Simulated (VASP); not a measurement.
GaBiSe4: single point with PBE

Crystal: GaBiSe4.

```
CELL_PARAMETERS angstrom
6.19362 0.00000 0.28200
0.00000 3.89591 0.00000
0.31319 0.00000 6.62666
ATOMIC_POSITIONS crystal
Ga 0.00000 0.00000 0.00000
Bi 0.50000 0.50000 0.50000
Se 0.26376 0.50000 0.90791
Se 0.73624 0.50000 0.09209
Se 0.84236 0.00000 0.61600
Se 0.15764 0.00000 0.38400
```

The cell was generated, and may not be a known phase.

* Program: VASP 6.6.1
* Task: single point
* Functional: PBE
* Potentials or basis: VASP PAW PBE potentials, release 64 (Ga_d, Bi_d, Se)
* Cutoff: 500 eV
* k mesh: 2 × 4 × 2
* Occupations: gaussian, width 0.15 eV
* Spin: no spin polarisation
* Dipole correction: no
* Further INCAR settings: ALGO = Normal; EDIFF = 1e-06; NBANDS = 35

* Pressure: 0.3 GPa
* Largest force: 0.104 eV/Å
* Band gap on the k mesh: zero (bands 26 and 27 overlap by 0.71 eV)

Forces in eV/Å, atoms in the order of the input:
```
Ga   0.000  0.000  0.000
Bi   0.000  0.000  0.000
Se   0.023  0.000 -0.077
Se  -0.023  0.000  0.077
Se  -0.079  0.000  0.068
Se   0.079  0.000 -0.068
```

Stress tensor (GPa, compression positive):
```
0.25 0.00 0.21
0.00 0.45 0.00
0.21 0.00 0.14
```

Levels at points of the mesh, in eV from the Fermi level:
```
           k point  band 22  band 23  band 24  band 25  band 26  band 27  band 28  band 29  band 30  band 31
(0.00, 0.00, 0.00)    -1.38    -0.96    -0.64    -0.27    -0.19     0.87     1.20     1.77     1.93     2.59
(0.50, 0.00, 0.00)    -1.84    -1.61    -1.55    -1.20    -0.56     1.11     1.51     2.08     2.72     2.81
(0.00, 0.50, 0.00)    -2.96    -2.95    -2.76    -1.35    -0.36     1.01     1.18     2.27     2.93     3.50
(0.50, 0.50, 0.00)    -2.67    -1.34    -1.27    -1.05    -0.55     0.08     1.47     2.14     2.48     3.01
(0.00, 0.00, 0.50)    -2.20    -0.86    -0.70    -0.62    -0.22    -0.03     1.48     2.19     2.33     3.53
(0.50, 0.00, 0.50)    -2.14    -2.12    -1.31    -0.92    -0.90     1.12     1.49     1.90     2.76     2.93
(0.00, 0.50, 0.50)    -2.75    -2.53    -2.02    -1.15     0.27     0.38     0.90     1.96     1.99     2.77
(0.50, 0.50, 0.50)    -2.45    -2.08    -1.67    -1.24    -0.55    -0.44     1.66     1.77     2.43     2.71
```

It took 75 s on 1 thread of Intel Xeon 8481C, with other jobs on the host, peak memory 0.27 GiB.

Caveat: the k points lie up to 0.51 Å⁻¹ apart, too coarse for converged energies and pressures of a metal; spin-orbit coupling is left out, which moves the levels of the heavy elements.
